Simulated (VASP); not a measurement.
# K (a cell with a defect) in VASP: single point with PBE

Aim: the single point of K (a cell with a defect) with PBE.

Program: VASP 6.6.1. These are calculated values, not measurements. Logs are shortened: lines on timing, memory, paths and dates and some standing lists are left out, and cuts for length are marked.

### 1 The cell of the first run

The cell holds a defect, 17 atoms: a = 10.460 Å, b = 10.460 Å, c = 10.460 Å, α = 90.00°, β = 90.00°, γ = 90.00°.

### 2 Single point, PBE

File INCAR:

```
PREC     = Accurate       # precision mode
ENCUT    = 520            # plane-wave cutoff, eV
EDIFF    = 1E-6           # SCF threshold, eV
ISMEAR   = -1             # smearing method
SIGMA    = 0.05           # smearing width, eV
LREAL    = Auto         
LASPH    = T              # aspherical terms in the spheres
NELM     = 80             # most SCF steps
ALGO     = Normal         # electronic algorithm
ISIF     = 2              # what is computed and relaxed
LWAVE    = F              # write WAVECAR
LCHARG   = T              # write CHGCAR
GGA      = PE             # functional
LELF     = T              # ELF
LVHAR    = T            
NBANDS   = 90             # bands
```

File KPOINTS:

```
regular mesh
0
Gamma
  1 1 1
```

File POSCAR:

```
K
1.0
   10.4600000000      0.0000000000      0.0000000000
    0.0000000000     10.4600000000      0.0000000000
    0.0000000000      0.0000000000     10.4600000000
K
17
Direct
    0.0029965685      0.0011739981      0.0048511789
    0.4940708187      0.0086483001      0.0221913926
    0.0083528038      0.4342667693      0.0577820236
    0.0029293721     -0.0015708995      0.4930422675
    0.2791529595      0.2448344462      0.2539534314
    0.5084473201      0.5088851930     -0.0091876469
    0.4937283966      0.0056181692      0.4726388523
    0.7291529770      0.2400301557      0.2536156612
    0.0077206923      0.4537777316      0.4542767335
    0.2466748471      0.7386925923      0.2446931470
    0.2573946385      0.2517709896      0.7481756088
    0.5084909322      0.5107862221      0.5052217344
    0.7597397773      0.7417010955      0.2447220074
    0.7457696093      0.2472064229      0.7480967444
    0.2914987781      0.7905877671      0.7453540284
    0.6892924944      0.8218667534      0.7447131115
   -0.0271214854      0.6232263936      0.7667516240
```

Potentials or basis: VASP PAW PBE potentials, release 64 (K_sv).

The run is started by

```console
$ cat potpaw_PBE.64/K_sv/POTCAR > POTCAR
$ mpirun -np 1 vasp_gam > vasp.out
```

OUTCAR:

```text
PREC = Accurate
   ENCUT = 520
   EDIFF = 1E-6
   ISMEAR = -1
   LREAL = Auto
   LASPH = T
   NELM = 80
   ISIF = 2
   GGA = PE

 ion  position               nearest neighbor table
   1  0.003  0.001  0.005-
   2  0.494  0.009  0.022-
   3  0.008  0.434  0.058-  17 3.65
   4  0.003  0.998  0.493-
   5  0.279  0.245  0.254-
   6  0.508  0.509  0.991-
   7  0.494  0.006  0.473-
   8  0.729  0.240  0.254-
   9  0.008  0.454  0.454-  17 3.74
  10  0.247  0.739  0.245-
  11  0.257  0.252  0.748-
  12  0.508  0.511  0.505-
  13  0.760  0.742  0.245-
  14  0.746  0.247  0.748-
  15  0.291  0.791  0.745-  17 3.77
  16  0.689  0.822  0.745-  17 3.63
  17  0.973  0.623  0.767-  16 3.63   3 3.65   9 3.74  15 3.77

  LATTYP: Found a simple cubic cell.
 ALAT       =    10.4600000000

  Lattice vectors:

 A1 = (  10.4600000000,   0.0000000000,   0.0000000000)
 A2 = (   0.0000000000,  10.4600000000,   0.0000000000)
 A3 = (   0.0000000000,   0.0000000000,  10.4600000000)

Analysis of symmetry for initial positions (statically):
=====================================================================
 Subroutine PRICEL returns:
 Original cell was already a primitive cell.

 Routine SETGRP: Setting up the symmetry group for a
 simple cubic supercell.

 Subroutine GETGRP returns: Found  1 space group operations
 (whereof  1 operations were pure point group operations)
 out of a pool of 48 trial point group operations.

The static configuration has the point symmetry C_1 .

Analysis of symmetry for dynamics (positions and initial velocities):
=====================================================================
 Subroutine PRICEL returns:
 Original cell was already a primitive cell.

 Routine SETGRP: Setting up the symmetry group for a
 simple cubic supercell.

 Subroutine GETGRP returns: Found  1 space group operations
 (whereof  1 operations were pure point group operations)
 out of a pool of 48 trial point group operations.

The dynamic configuration has the point symmetry C_1 .

 Subroutine INISYM returns: Found  1 space group operations
 (whereof  1 operations are pure point group operations),
 and found     1 'primitive' translations

----------------------------------------------------------------------------------------

                                     Primitive cell

  volume of cell :    1144.4453

  direct lattice vectors                    reciprocal lattice vectors
    10.460000000  0.000000000  0.000000000     0.095602294  0.000000000  0.000000000
     0.000000000 10.460000000  0.000000000     0.000000000  0.095602294  0.000000000
     0.000000000  0.000000000 10.460000000     0.000000000  0.000000000  0.095602294

  length of vectors
    10.460000000 10.460000000 10.460000000     0.095602294  0.095602294  0.095602294

  position of ions in fractional coordinates (direct lattice)
     0.002996569  0.001173998  0.004851179
     0.494070819  0.008648300  0.022191393
     0.008352804  0.434266769  0.057782024
     0.002929372  0.998429100  0.493042268
     0.279152960  0.244834446  0.253953431
     0.508447320  0.508885193  0.990812353
[... 9 lines left out ...]
     0.689292494  0.821866753  0.744713111
     0.972878515  0.623226394  0.766751624

  ion indices of the primitive-cell ions
   primitive index   ion index
                 1           1
                 2           2
                 3           3
                 4           4
                 5           5
                 6           6
[... 9 lines left out ...]
                16          16
                17          17

----------------------------------------------------------------------------------------

 KPOINTS: regular mesh

Automatic generation of k-mesh.
 Grid dimensions read from file:
 generate k-points for:    1    1    1

 Generating k-lattice:

  Cartesian coordinates                     Fractional coordinates (reciprocal lattice)
     0.095602294  0.000000000  0.000000000     1.000000000  0.000000000  0.000000000
     0.000000000  0.095602294  0.000000000     0.000000000  1.000000000  0.000000000
     0.000000000  0.000000000  0.095602294     0.000000000  0.000000000  1.000000000

  Length of vectors
     0.095602294  0.095602294  0.095602294

  Shift w.r.t. Gamma in fractional coordinates (k-lattice)
     0.000000000  0.000000000  0.000000000

 Subroutine IBZKPT returns following result:
 ===========================================

 Found      1 irreducible k-points:

 Following reciprocal coordinates:
            Coordinates               Weight
  0.000000  0.000000  0.000000      1.000000
   k-points           NKPTS =      1   k-points in BZ     NKDIM =      1   number of bands    NBANDS=     90
   number of dos      NEDOS =    301   number of ions     NIONS =     17
   total plane-waves  NPLWV = 512000
   dimension x,y,z NGX =    80 NGY =   80 NGZ =   80
   dimension x,y,z NGXF=   160 NGYF=  160 NGZF=  160
   ions per type =              17
   NGX,Y,Z   is equivalent  to a cutoff of  12.71, 12.71, 12.71 a.u.
   NGXF,Y,Z  is equivalent  to a cutoff of  25.43, 25.43, 25.43 a.u.
 SYSTEM =  unknown system
   PREC   = accura    normal or accurate (medium, high low for compatibility)
   ISTART =      0    job   : 0-new  1-cont  2-samecut
   ICHARG =      2    charge: 1-file 2-atom 10-const
   ISPIN  =      1    spin polarized calculation?
   LNONCOLLINEAR =      F non collinear calculations
   LSORBIT =      F    spin-orbit coupling
   LASPH  =      T    aspherical Exc in radial PAW
   ENCUT  =  520.0 eV  38.22 Ry    6.18 a.u.  19.45 19.45 19.45*2*pi/ulx,y,z
   NELM   =     80;   NELMIN=  2; NELMDL= -5     # of ELM steps
   EDIFF  = 0.1E-05   stopping-criterion for ELM
   LREAL  =      T    real-space projection
   EDIFFG = 0.1E-04   stopping-criterion for IOM
   NSW    =      0    number of steps for IOM
   IBRION =     -1    ionic relax: 0-MD 1-quasi-New 2-CG
   NFREE  =      0    steps in history (QN), initial steepest desc. (CG)
   ISIF   =      2    stress and relaxation
   ISYM   =      2    0-nonsym 1-usesym 2-fastsym
   POTIM  = 0.5000    time-step for ionic-motion
   TEBEG  =    0.0;   TEEND  =   0.0 temperature during run
   PSTRESS=    0.0 pullay stress
   NELECT =     153.0000    total number of electrons
   NUPDOWN=      -1.0000    fix difference up-down
   EMIN   =  10.00;   EMAX   =-10.00  energy-range for DOS
   EFERMI =   0.00;   METHOD = LEGACY
   ISMEAR =    -1;   SIGMA  =   0.05  broadening in eV -4-tet -1-fermi 0-gaus
   EFERMI_NEDOS =   21; number of points for ismear=-14 and -15
   IALGO  =     38    algorithm
   IMIX   =      4    mixing-type and parameters
     AMIX     =   0.40;   BMIX     =  1.00
     AMIX_MAG =   1.60;   BMIX_MAG =  1.00
  volume/ion in A,a.u.               =      67.32       454.30
  Fermi-wavevector in a.u.,A,eV,Ry     =   0.837093  1.581876  9.533934  0.700724
  Thomas-Fermi vector in A             =   1.950926
   LORBIT       =      0    0 simple, 1 ext, 2 COOP (PROOUT), +10 PAW based schemes
   GGA     = PE    functional components
   LHFCALC =     F    Hartree Fock is set to
   AEXX    =    0.0000 exact exchange contribution
   IVDW    =     0    specifies the selected vdW correction
   LEPSILON=     F    determine dielectric tensor
   LRPA    =     F    only Hartree local field effects (RPA)
 non-spin polarized calculation
  energy-cutoff  :      520.00
  volume of cell :     1144.45
 maximum number of plane-waves:     15516
 NGX is ok and might be reduce to    80
   NGX = 39   NGY = 39   NGZ = 39

 number of electron     153.0000008 magnetization

 Free energy of the ion-electron system (eV)
  ---------------------------------------------------
  ext. energy  EPLUGINS =         0.00000000
  ---------------------------------------------------
  free energy    TOTEN  =       -15.55101693 eV

  energy without entropy =      -15.22040531  energy(sigma->0) =      -15.38571112

 E-fermi :   0.4149     XC(G=0):  -5.8561

 val. band max:       -0.6327742178   @ k =   0.0000   0.0000   0.0000
 cond. band min:       0.4479111943   @ k =   0.0000   0.0000   0.0000
 fundamental gap:      1.0806854120
 Fermi energy:         0.4148758407

 k-point     1 :       0.0000    0.0000    0.0000
  band No.  band energies     occupation
      1     -32.3672      2.00000
      2     -32.0925      2.00000
      3     -32.0791      2.00000
      4     -32.0373      2.00000
      5     -32.0262      2.00000
      6     -32.0168      2.00000
[... 80 lines left out ...]
     87       0.7629      0.00190
     88       1.4270      0.00000
 [bands above 88 left out]

------------------------ aborting loop because EDIFF is reached ----------------------------------------

  FORCE on cell =-STRESS in cart. coord.  units (eV):
  Direction    XX          YY          ZZ          XY          YZ          ZX
  --------------------------------------------------------------------------------------
  -------------------------------------------------------------------------------------
  Total        3.8788578      3.2990326      3.9371973     -0.2932891     -0.1952957      0.0221373
  in kB        5.4302445      4.6185126      5.5119175     -0.4105929     -0.2734062      0.0309914
  external PRESSURE =       5.1868915 kB  Pullay stress =       0.0000000 kB

 VOLUME and BASIS-vectors are now :
 -----------------------------------------------------------------------------
  energy-cutoff  :      520.00
  volume of cell :     1144.45
      direct lattice vectors                 reciprocal lattice vectors
    10.460000000  0.000000000  0.000000000     0.095602294  0.000000000  0.000000000
     0.000000000 10.460000000  0.000000000     0.000000000  0.095602294  0.000000000
     0.000000000  0.000000000 10.460000000     0.000000000  0.000000000  0.095602294

 POSITION                                       TOTAL-FORCE (eV/Angst)
 -----------------------------------------------------------------------------------
      0.03134      0.01228      0.05074         0.001045     -0.006042     -0.004736
      5.16798      0.09046      0.23212        -0.002363      0.006558     -0.006868
      0.08737      4.54243      0.60440         0.003861     -0.004910     -0.000464
      0.03064     10.44357      5.15722         0.002111     -0.004749      0.002624
      2.91994      2.56097      2.65635         0.001190     -0.006292      0.006717
      5.31836      5.32294     10.36390         0.001623     -0.004990      0.008071
[... 9 lines left out ...]
      7.21000      8.59673      7.78970         0.001655      0.000580     -0.004065
     10.17631      6.51895      8.02022        -0.021866      0.000422      0.008854
 -----------------------------------------------------------------------------------
    total drift:                               -0.003201      0.005975     -0.008761

  FREE ENERGIE OF THE ION-ELECTRON SYSTEM (eV)
  ---------------------------------------------------
  free  energy   TOTEN  =       -15.5510169289 eV

  energy  without entropy=      -15.2204053052  energy(sigma->0) =      -15.38571112
```

Wall time 2.2 min (1 thread of Intel Xeon 6975P-C (Granite Rapids), shared host); peak memory 0.85 GiB.

Results:

```
Free energy   : -15.5510 eV
Pressure      : 0.5 GPa
Largest force : 0.024 eV/Å
```

Forces on the atoms (eV/Å):
```
K    0.001 -0.006 -0.005
K   -0.002  0.007 -0.007
K    0.004 -0.005  0.000
K    0.002 -0.005  0.003
K    0.001 -0.006  0.007
K    0.002 -0.005  0.008
K   -0.004  0.008 -0.002
K    0.006 -0.004  0.000
K    0.003  0.012  0.006
K    0.002  0.003 -0.005
K   -0.001  0.002 -0.002
K    0.004 -0.003 -0.003
K   -0.007  0.005  0.001
K    0.010  0.007 -0.003
K    0.000 -0.010  0.000
K    0.002  0.001 -0.004
K   -0.022  0.000  0.009
```

Caveat: the k points lie up to 0.60 Å⁻¹ apart.
